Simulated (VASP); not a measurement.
# Y (I4/mmm) in VASP: single point with PBEsol

Aim: the single point of Y with PBEsol.

Everything below comes from runs of VASP 6.6.1. Logs are shortened: lines on timing, memory, paths and dates and some standing lists are left out, and cuts for length are marked.

## 1. The cell of the first run

Symmetry: I4/mmm, No. 139, tetragonal system. Conventional cell: a = 3.514 Å, b = 3.514 Å, c = 5.156 Å, α = 90.00°, β = 90.00°, γ = 90.00°. Y (site symmetry 4/mmm) has 12 Y at 3.51 to 3.58 Å within 4.6 Å.

## 2. Single point, PBEsol (strain +0.0375 x Voigt [0, 0, 1, 0, 0, 0])

File INCAR:

```
ALGO = Normal
EDIFF = 1E-7
ENCUT = 520
GGA = PS
ISIF = 2
ISMEAR = 0
LASPH = T
LCHARG = F
LREAL = F
LWAVE = F
NBANDS = 12
NELM = 80
PREC = Accurate
SIGMA = 0.15
```

File KPOINTS:

```
k-points
0
Gamma
  16 16 16
```

File POSCAR:

```
Y
1.0
    0.0000000000      2.4850000000      2.5781875000
    2.4850000000      0.0000000000      2.5781875000
    2.4850000000      2.4850000000      0.0000000000
Y
1
Direct
    0.0000000000      0.0000000000      0.0000000000
```

Potentials or basis: VASP PAW PBE potentials, release 64 (Y_sv).

The run is started by

```sh
> cat potpaw_PBE.64/Y_sv/POTCAR > POTCAR
> mpirun -np 1 vasp_std > vasp.out
```

OUTCAR:

```text
EDIFF = 1E-7
   ENCUT = 520
   GGA = PS
   ISIF = 2
   ISMEAR = 0
   LASPH = T
   LREAL = F
   NELM = 80
   PREC = Accurate

 ion  position               nearest neighbor table
   1  0.000  0.000  0.000-

  LATTYP: Found a body centered tetragonal cell.
 ALAT       =     3.5143207025
 C/A-ratio  =     1.4672465710

  Lattice vectors:

 A1 = (  -2.4850000000,   0.0000000000,   2.5781875000)
 A2 = (   2.4850000000,   0.0000000000,   2.5781875000)
 A3 = (   0.0000000000,   2.4850000000,  -2.5781875000)

Analysis of symmetry for initial positions (statically):
=====================================================================
 Subroutine PRICEL returns:
 Original cell was already a primitive cell.

 Routine SETGRP: Setting up the symmetry group for a
 body centered tetragonal supercell.

 Subroutine GETGRP returns: Found 16 space group operations
 (whereof 16 operations were pure point group operations)
 out of a pool of 16 trial point group operations.

The static configuration has the point symmetry D_4h.

Analysis of symmetry for dynamics (positions and initial velocities):
=====================================================================
 Subroutine PRICEL returns:
 Original cell was already a primitive cell.

 Routine SETGRP: Setting up the symmetry group for a
 body centered tetragonal supercell.

 Subroutine GETGRP returns: Found 16 space group operations
 (whereof 16 operations were pure point group operations)
 out of a pool of 16 trial point group operations.

The dynamic configuration has the point symmetry D_4h.

 Subroutine INISYM returns: Found 16 space group operations
 (whereof 16 operations are pure point group operations),
 and found     1 'primitive' translations

----------------------------------------------------------------------------------------

                                     Primitive cell

  volume of cell :      31.8418

  direct lattice vectors                    reciprocal lattice vectors
     0.000000000  2.485000000  2.578187500    -0.201207243  0.201207243  0.193934692
     2.485000000  0.000000000  2.578187500     0.201207243 -0.201207243  0.193934692
     2.485000000  2.485000000  0.000000000     0.201207243  0.201207243 -0.193934692

  length of vectors
     3.580820546  3.580820546  3.514320702     0.344353560  0.344353560  0.344353560

  position of ions in fractional coordinates (direct lattice)
     0.000000000  0.000000000  0.000000000

  ion indices of the primitive-cell ions
   primitive index   ion index
[... 81 lines left out ...]
   POTIM  = 0.5000    time-step for ionic-motion
   TEBEG  =    0.0;   TEEND  =   0.0 temperature during run
   PSTRESS=    0.0 pullay stress
   NELECT =      11.0000    total number of electrons
   NUPDOWN=      -1.0000    fix difference up-down
   EMIN   =  10.00;   EMAX   =-10.00  energy-range for DOS
   EFERMI =   0.00;   METHOD = LEGACY
   ISMEAR =     0;   SIGMA  =   0.15  broadening in eV -4-tet -1-fermi 0-gaus
   EFERMI_NEDOS =   21; number of points for ismear=-14 and -15
   IALGO  =     38    algorithm
   IMIX   =      4    mixing-type and parameters
     AMIX     =   0.40;   BMIX     =  1.00
     AMIX_MAG =   1.60;   BMIX_MAG =  1.00
  volume/ion in A,a.u.               =      31.84       214.88
  Fermi-wavevector in a.u.,A,eV,Ry     =   1.148700  2.170728 17.953047  1.319512
  Thomas-Fermi vector in A             =   2.285374
   LORBIT       =      0    0 simple, 1 ext, 2 COOP (PROOUT), +10 PAW based schemes
   GGA     = PS    functional components
   LHFCALC =     F    Hartree Fock is set to
   AEXX    =    0.0000 exact exchange contribution
   IVDW    =     0    specifies the selected vdW correction
   LEPSILON=     F    determine dielectric tensor
   LRPA    =     F    only Hartree local field effects (RPA)
 non-spin polarized calculation
 Gauss-broadening in eV      SIGMA  =   0.15
  energy-cutoff  :      520.00
  volume of cell :       31.84
 maximum number of plane-waves:       889
   NGX = 13   NGY = 13   NGZ = 13

 number of electron      10.9999999 magnetization

 Free energy of the ion-electron system (eV)
  ---------------------------------------------------
  ext. energy  EPLUGINS =         0.00000000
  ---------------------------------------------------
  free energy    TOTEN  =        -6.80267713 eV

  energy without entropy =       -6.78565957  energy(sigma->0) =       -6.79416835

 E-fermi :   3.0902     XC(G=0):  -9.6529

 val. band max:        3.0881575318   @ k =  -0.2500   0.2500   0.1250
 cond. band min:       3.0957131153   @ k =   0.3750   0.2500   0.0625
 fundamental gap:      0.0075555836
 Fermi energy:         3.0901655220

 k-point     1 :       0.0000    0.0000    0.0000
  band No.  band energies     occupation
      1     -39.4510      2.00000
      2     -19.1513      2.00000
      3     -19.1483      2.00000
      4     -19.1483      2.00000
      5      -1.7175      2.00000
      6       4.6850      0.00000
      7       4.9970      0.00000
      8       4.9970      0.00000
      9       6.7123      0.00000
     10       7.1712      0.00000
     11      12.1503      0.00000
     12      14.9923      0.00000
[... 331 lines left out ...]
 k-point    24 :      -0.0625    0.0625    0.0000
  band No.  band energies     occupation
      1     -39.4436      2.00000
      2     -19.2130      2.00000
      3     -19.1675      2.00000
      4     -19.1509      2.00000
      5      -1.4461      2.00000
      6       4.6655      0.00000
      7       4.8273      0.00000
      8       5.1208      0.00000
      9       6.7409      0.00000
     10       6.8912      0.00000
     11      12.7618      0.00000
     12      14.6184      0.00000

 [... further k-points ...]

------------------------ aborting loop because EDIFF is reached ----------------------------------------

  FORCE on cell =-STRESS in cart. coord.  units (eV):
  Direction    XX          YY          ZZ          XY          YZ          ZX
  --------------------------------------------------------------------------------------
  -------------------------------------------------------------------------------------
  Total       -0.2005871     -0.2005871     -0.4286322      0.0000000      0.0000000      0.0000000
  in kB      -10.0929075    -10.0929075    -21.5674165      0.0000000      0.0000000      0.0000000
  external PRESSURE =     -13.9177438 kB  Pullay stress =       0.0000000 kB

 VOLUME and BASIS-vectors are now :
 -----------------------------------------------------------------------------
  energy-cutoff  :      520.00
  volume of cell :       31.84
      direct lattice vectors                 reciprocal lattice vectors
     0.000000000  2.485000000  2.578187500    -0.201207243  0.201207243  0.193934692
     2.485000000  0.000000000  2.578187500     0.201207243 -0.201207243  0.193934692
     2.485000000  2.485000000  0.000000000     0.201207243  0.201207243 -0.193934692

 POSITION                                       TOTAL-FORCE (eV/Angst)
 -----------------------------------------------------------------------------------
      0.00000      0.00000      0.00000        -0.000000      0.000000      0.000000
 -----------------------------------------------------------------------------------
    total drift:                               -0.000000     -0.000000     -0.000000

  FREE ENERGIE OF THE ION-ELECTRON SYSTEM (eV)
  ---------------------------------------------------
  free  energy   TOTEN  =        -6.8026771266 eV

  energy  without entropy=       -6.7856595721  energy(sigma->0) =       -6.79416835
```

OSZICAR:

```text
N       E                     dE             d eps       ncg     rms          rms(c)
DAV:   1     0.240930033555E+02    0.24093E+02   -0.55484E+03  8408   0.831E+02
DAV:   2    -0.571450564786E+01   -0.29808E+02   -0.28980E+02 10184   0.165E+02
DAV:   3    -0.698501844720E+01   -0.12705E+01   -0.12466E+01 11796   0.220E+01
DAV:   4    -0.701750581335E+01   -0.32487E-01   -0.32465E-01  9512   0.334E+00
DAV:   5    -0.701817570570E+01   -0.66989E-03   -0.66987E-03 10932   0.376E-01    0.226E+01
DAV:   6    -0.683945588913E+01    0.17872E+00   -0.20905E-01  9152   0.300E+00    0.138E+01
DAV:   7    -0.680666307558E+01    0.32793E-01   -0.29389E-01 10108   0.354E+00    0.122E+00
DAV:   8    -0.680282553929E+01    0.38375E-02   -0.35692E-02  9836   0.146E+00    0.234E-01
DAV:   9    -0.680269409046E+01    0.13145E-03   -0.76931E-04 10332   0.227E-01    0.776E-02
DAV:  10    -0.680267679495E+01    0.17296E-04   -0.11479E-04  9572   0.941E-02    0.266E-02
DAV:  11    -0.680267821380E+01   -0.14189E-05   -0.13321E-05  9712   0.296E-02    0.186E-02
DAV:  12    -0.680267723949E+01    0.97431E-06   -0.16415E-06  9508   0.111E-02    0.472E-03
DAV:  13    -0.680267711818E+01    0.12131E-06   -0.14897E-07  9780   0.286E-03    0.428E-04
DAV:  14    -0.680267712657E+01   -0.83894E-08   -0.50527E-09  4984   0.486E-04
   1 F= -.68026771E+01 E0= -.67941683E+01  d E =-.170176E-01
```

Wall time 2.1 min (1 thread of Intel Xeon 8481C, shared host); peak memory 0.29 GiB.

Results:

| Item | Value |
| --- | --- |
| Free energy | -6.8027 eV |
| Pressure | -1.4 GPa |
| Band gap on the k mesh | zero (an odd number of electrons rules out a gap without spin polarisation) |

Caveat: the cell differs from its parent crystal (strain +0.0375 x Voigt [0, 0, 1, 0, 0, 0]); the PAW data sets were made with another functional, which shifts forces and pressure a little.
